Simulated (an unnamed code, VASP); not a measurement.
**Two plane-wave programs on Co**

The input POSCAR:

```
Co
1.0
    2.3269911697      0.0000000000      0.0000000000
    0.0000000000      2.3269911697      0.0000000000
    0.0000000000      0.0000000000      2.3269911697
Co
1
Direct
    0.0000000000      0.0000000000      0.0000000000
```

INCAR.step1

```
PREC     = Accurate       # precision mode
ENCUT    = 520            # plane-wave cutoff, eV
ISMEAR   = -1             # smearing method
SIGMA    = 0.05           # smearing width, eV
LREAL    = F              # projectors in reciprocal space
LASPH    = T              # aspherical terms in the spheres
NELM     = 150            # most SCF steps
ISPIN    = 2              # spin polarisation
MAGMOM   = 2.085          # initial moments
LMAXMIX  = 4              # l up to which the mixer works
NBANDS   = 14             # bands
GGA      = PE             # functional
ALGO     = Normal         # electronic algorithm
EDIFF    = 1E-4           # SCF threshold, eV
LWAVE    = T              # write WAVECAR
LCHARG   = F              # write CHGCAR
```

INCAR.step2

```
PREC     = Accurate       # precision mode
ENCUT    = 520            # plane-wave cutoff, eV
EDIFF    = 1E-7           # SCF threshold, eV
ISMEAR   = -1             # smearing method
SIGMA    = 0.05           # smearing width, eV
LREAL    = F              # projectors in reciprocal space
LASPH    = T              # aspherical terms in the spheres
NELM     = 150            # most SCF steps
ALGO     = Normal         # electronic algorithm
ISIF     = 2              # what is computed and relaxed
LWAVE    = F              # write WAVECAR
LCHARG   = F              # write CHGCAR
ISPIN    = 2              # spin polarisation
MAGMOM   = 2.085          # initial moments
LORBIT   = 11             # projections on sites
LMAXMIX  = 4              # l up to which the mixer works
METAGGA  = R2SCAN         # meta-GGA
LMIXTAU  = T            
NBANDS   = 14             # bands
ISTART   = 1
```

KPOINTS

```
Automatic mesh
0
Gamma
  15 15 15
```

Input for the unnamed code:

```yaml
crystal:
  lattice:
    - [2.3269911697, 0.0, 0.0]
    - [0.0, 2.3269911697, 0.0]
    - [0.0, 0.0, 2.3269911697]
  atoms:
    - { symbol: Co, position: [0.0, 0.0, 0.0], spin: 2.085 }
hamiltonian:
  xc: r2scan
  pseudopotentials:
    kind: paw
    paw:
      Co: "pseudopotentials/Co.paw"
basis:
  ecutwfc: 500
  fft_grid_basis: typed
kpoints:
  mp_grid: { grid: [15, 15, 15], shift: [0, 0, 0] }
magnetization:
  spin_polarized: true
scf:
  occupations: { method: fermi_dirac, width: 0.05 }
  lower_state_search: "off"
output:
  stress: true
```

Alike in both runs: task single point; functional r2SCAN; k mesh 15 × 15 × 15; occupations fermi-dirac, width 0.05 eV; collinear spin.

```csv
,VASP,unnamed code
version,VASP 6.6.1,unnamed code
potentials or method,"VASP PAW PBE potentials, release 64 (Co)","plane waves (500 eV) with PAW, scalar-relativistic"
plane-wave cutoff (eV),520,500
valence electrons in the cell,9,17
```

The unnamed code gave:

```
pressure (GPa)                                                : -0.2
net moment per atom (μB)                                      : 2.02
size of the moment on the site where the two differ most (μB) : 2.08
```

**Question.** Estimate VASP's values.

**Answer.** Pressure (GPa): -0.2; net moment per atom (μB): 2.02; size of the moment on the site where the two differ most (μB): 2.06.

VASP's potentials were made for PBE, not for r2SCAN. Site moments also hang on the region over which each program counts them. With one functional, cell and mesh, what is left measures potentials, basis and numerics. VASP's potentials hold 9 valence electrons a cell and the unnamed code's 17, so a difference there can come from the potentials and not from the codes. The unnamed code's warnings: stability check not made.

Run times:

|  | unnamed code | VASP |
| --- | --- | --- |
| wall time | 18 s | not given |
| run on | 1 thread | 1 core |
| processor | Intel Xeon Platinum 8259CL (Skylake/Cascade Lake) | Intel Xeon 8259CL |
| launch command | `dft run input.yaml --threads 1 --pin off --max-ram 3584MiB --backend cpu --events-out ev --progress --plain --runs-dir out` | `mpirun -np 1 vasp_std > vasp.out` |

Each time is that of a single run on a shared host, so it is rough. A time includes anything else that the run computed. The unnamed code was a development build.
